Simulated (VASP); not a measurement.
# HgTe (Amm2) in VASP: single point with PBEsol

Aim: the single point of HgTe with PBEsol.

Everything below comes from runs of VASP 6.6.1. Logs are shortened: lines on timing, memory, paths and dates and some standing lists are left out, and cuts for length are marked.

## (1) The cell of the first run

The typed cell holds 4 atoms: a = 4.242 Å, b = 4.242 Å, c = 6.009 Å, α = 90.00°, β = 90.00°, γ = 90.01°.

## (2) Single point, PBEsol (atoms displaced along a vibrational mode)

File INCAR:

```
SYSTEM = HgTe
PREC = Accurate ; ENCUT = 520
EDIFF = 1E-6 ; ISMEAR = 0
SIGMA = 0.15 ; LREAL = .False.
LASPH = .True. ; NELM = 80
ALGO = Normal ; ISIF = 2
LWAVE = .False. ; LCHARG = .False.
GGA = PS ; NBANDS = 26
```

File KPOINTS:

```
Automatic mesh
0
Gamma
  12 12 8
  0 0 0
```

File POSCAR:

```
HgTe
1.0
    2.9995453784     -3.0001352822      0.0000000000
    2.9995453784      3.0001352822      0.0000000000
    0.0000000000      0.0000000000      6.0086701413
Hg Te
2 2
Direct
    0.2551189716      0.7448810284      0.7500000000
    0.7554825018      0.2445174982      0.2500000000
    0.7415337499      0.2584662501      0.7500000000
    0.2418003349      0.7581996651      0.2500000000
```

Potentials or basis: VASP PAW PBE potentials, release 64 (Hg, Te).

Run with:

```sh
cat potpaw_PBE.64/Hg/POTCAR potpaw_PBE.64/Te/POTCAR > POTCAR
mpirun -np 1 vasp_std > vasp.out
```

OUTCAR:

```text
SYSTEM = HgTe
   PREC = Accurate
   ENCUT = 520
   EDIFF = 1E-6
   ISMEAR = 0
   LREAL = .False.
   LASPH = .True.
   NELM = 80
   ISIF = 2
   GGA = PS

 ion  position               nearest neighbor table
   1  0.255  0.745  0.750-   3 2.92   3 3.00   3 3.00   4 3.01   4 3.01   3 3.08
   2  0.755  0.245  0.250-   4 2.92   4 3.00   4 3.00   3 3.01   3 3.01   4 3.08
   3  0.742  0.258  0.750-   1 2.92   1 3.00   1 3.00   2 3.01   2 3.01   1 3.08
   4  0.242  0.758  0.250-   2 2.92   2 3.00   2 3.00   1 3.01   1 3.01   2 3.08

  LATTYP: Found a base centered orthorhombic cell.
 ALAT       =     5.9990907568
 B/A-ratio  =     1.0001966644
 C/A-ratio  =     1.0015968061

  Lattice vectors:

 A1 = (   2.9995453784,  -3.0001352822,   0.0000000000)
 A2 = (   2.9995453784,   3.0001352822,   0.0000000000)
 A3 = (   0.0000000000,   0.0000000000,   6.0086701413)

Analysis of symmetry for initial positions (statically):
=====================================================================
 Subroutine PRICEL returns:
 Original cell was already a primitive cell.

 Routine SETGRP: Setting up the symmetry group for a
 base centered orthorhombic supercell.

 Subroutine GETGRP returns: Found  4 space group operations
 (whereof  2 operations were pure point group operations)
 out of a pool of  8 trial point group operations.

The static configuration has the point symmetry C_1h.
 The point group associated with its full space group is C_2v.

Analysis of symmetry for dynamics (positions and initial velocities):
=====================================================================
 Subroutine PRICEL returns:
 Original cell was already a primitive cell.

 Routine SETGRP: Setting up the symmetry group for a
 base centered orthorhombic supercell.

 Subroutine GETGRP returns: Found  4 space group operations
 (whereof  2 operations were pure point group operations)
 out of a pool of  8 trial point group operations.

The dynamic configuration has the point symmetry C_1h.
 The point group associated with its full space group is C_2v.

 Subroutine INISYM returns: Found  4 space group operations
 (whereof  2 operations are pure point group operations),
 and found     1 'primitive' translations

----------------------------------------------------------------------------------------

                                     Primitive cell

  volume of cell :     108.1445

[... 85 lines left out ...]
   ICHARG =      2    charge: 1-file 2-atom 10-const
   ISPIN  =      1    spin polarized calculation?
   LNONCOLLINEAR =      F non collinear calculations
   LSORBIT =      F    spin-orbit coupling
   LASPH  =      T    aspherical Exc in radial PAW
   ENCUT  =  520.0 eV  38.22 Ry    6.18 a.u.   7.89  7.89 11.17*2*pi/ulx,y,z
   NELM   =     80;   NELMIN=  2; NELMDL= -5     # of ELM steps
   EDIFF  = 0.1E-05   stopping-criterion for ELM
   LREAL  =      F    real-space projection
   EDIFFG = 0.1E-04   stopping-criterion for IOM
   NSW    =      0    number of steps for IOM
   IBRION =     -1    ionic relax: 0-MD 1-quasi-New 2-CG
   NFREE  =      0    steps in history (QN), initial steepest desc. (CG)
   ISIF   =      2    stress and relaxation
   ISYM   =      2    0-nonsym 1-usesym 2-fastsym
   POTIM  = 0.5000    time-step for ionic-motion
   TEBEG  =    0.0;   TEEND  =   0.0 temperature during run
   PSTRESS=    0.0 pullay stress
   NELECT =      36.0000    total number of electrons
   NUPDOWN=      -1.0000    fix difference up-down
   EMIN   =  10.00;   EMAX   =-10.00  energy-range for DOS
   EFERMI =   0.00;   METHOD = LEGACY
   ISMEAR =     0;   SIGMA  =   0.15  broadening in eV -4-tet -1-fermi 0-gaus
   EFERMI_NEDOS =   21; number of points for ismear=-14 and -15
   IALGO  =     38    algorithm
   IMIX   =      4    mixing-type and parameters
     AMIX     =   0.40;   BMIX     =  1.00
     AMIX_MAG =   1.60;   BMIX_MAG =  1.00
  volume/ion in A,a.u.               =      27.04       182.45
  Fermi-wavevector in a.u.,A,eV,Ry     =   1.134595  2.144073 17.514853  1.287305
  Thomas-Fermi vector in A             =   2.271299
   LORBIT       =      0    0 simple, 1 ext, 2 COOP (PROOUT), +10 PAW based schemes
   GGA     = PS    functional components
   LHFCALC =     F    Hartree Fock is set to
   AEXX    =    0.0000 exact exchange contribution
   IVDW    =     0    specifies the selected vdW correction
   LEPSILON=     F    determine dielectric tensor
   LRPA    =     F    only Hartree local field effects (RPA)
 non-spin polarized calculation
 Gauss-broadening in eV      SIGMA  =   0.15
  energy-cutoff  :      520.00
  volume of cell :      108.14
 maximum number of plane-waves:      2950
   NGX = 15   NGY = 15   NGZ = 23

 number of electron      36.0000000 magnetization

 Free energy of the ion-electron system (eV)
  ---------------------------------------------------
  ext. energy  EPLUGINS =         0.00000000
  ---------------------------------------------------
  free energy    TOTEN  =        -8.39983599 eV

  energy without entropy =       -8.37200367  energy(sigma->0) =       -8.38591983

 E-fermi :   4.7690     XC(G=0): -10.2728

 val. band max:        4.7576159224   @ k =   0.1667   0.1667   0.2500
 cond. band min:       4.7955244807   @ k =   0.0833   0.0833   0.3750
 fundamental gap:      0.0379085583
 Fermi energy:         4.7690153264

 k-point     1 :       0.0000    0.0000    0.0000
  band No.  band energies     occupation
      1      -7.6281      2.00000
      2      -6.4809      2.00000
      3      -2.1895      2.00000
      4      -2.0960      2.00000
      5      -2.0783      2.00000
      6      -2.0251      2.00000
[... 685 lines left out ...]
     25      11.5965      0.00000
     26      12.1786      0.00000

 [... further k-points ...]
[... 5 lines left out ...]
  --------------------------------------------------------------------------------------
  -------------------------------------------------------------------------------------
  Total        0.1989730      0.5179391      0.1356280      0.0000000      0.0000000      0.0000000
  in kB        2.9478141      7.6733440      2.0093480      0.0000000      0.0000000      0.0000000
  external PRESSURE =       4.2101687 kB  Pullay stress =       0.0000000 kB

 VOLUME and BASIS-vectors are now :
 -----------------------------------------------------------------------------
  energy-cutoff  :      520.00
  volume of cell :      108.14
      direct lattice vectors                 reciprocal lattice vectors
     2.999545378 -3.000135282  0.000000000     0.166691927 -0.166659151  0.000000000
     2.999545378  3.000135282  0.000000000     0.166691927  0.166659151  0.000000000
     0.000000000  0.000000000  6.008670141     0.000000000  0.000000000  0.166426177

 POSITION                                       TOTAL-FORCE (eV/Angst)
 -----------------------------------------------------------------------------------
      2.99955      1.46935      4.50650         0.000000      0.207424      0.000000
      2.99955     -1.53296      1.50217         0.000000      0.208746      0.000000
      2.99955     -1.44927      4.50650         0.000000     -0.208227      0.000000
      2.99955      1.54927      1.50217         0.000000     -0.207942      0.000000
 -----------------------------------------------------------------------------------
    total drift:                               -0.000000      0.000149     -0.000000

  FREE ENERGIE OF THE ION-ELECTRON SYSTEM (eV)
  ---------------------------------------------------
  free  energy   TOTEN  =        -8.3998359906 eV

  energy  without entropy=       -8.3720036735  energy(sigma->0) =       -8.38591983
```

Run time: 2.9 min. Hardware: 1 thread of Intel Xeon 6975P-C (Granite Rapids), shared host; peak memory 0.62 GiB.

What came out:

```
Free energy            : -8.3998 eV
Pressure               : 0.4 GPa
Largest force          : 0.209 eV/Å
Band gap on the k mesh : zero (bands 18 and 19 overlap by 2.78 eV)
```

Forces on the atoms (eV/Å):
```
Hg   0.000  0.207  0.000
Hg   0.000  0.209  0.000
Te   0.000 -0.208  0.000
Te   0.000 -0.208  0.000
```

Caveat: the cell differs from its parent crystal (atoms displaced along a vibrational mode); the PAW data sets were made with another functional, which shifts forces and pressure a little; spin-orbit coupling is left out, which moves the levels of the heavy elements.
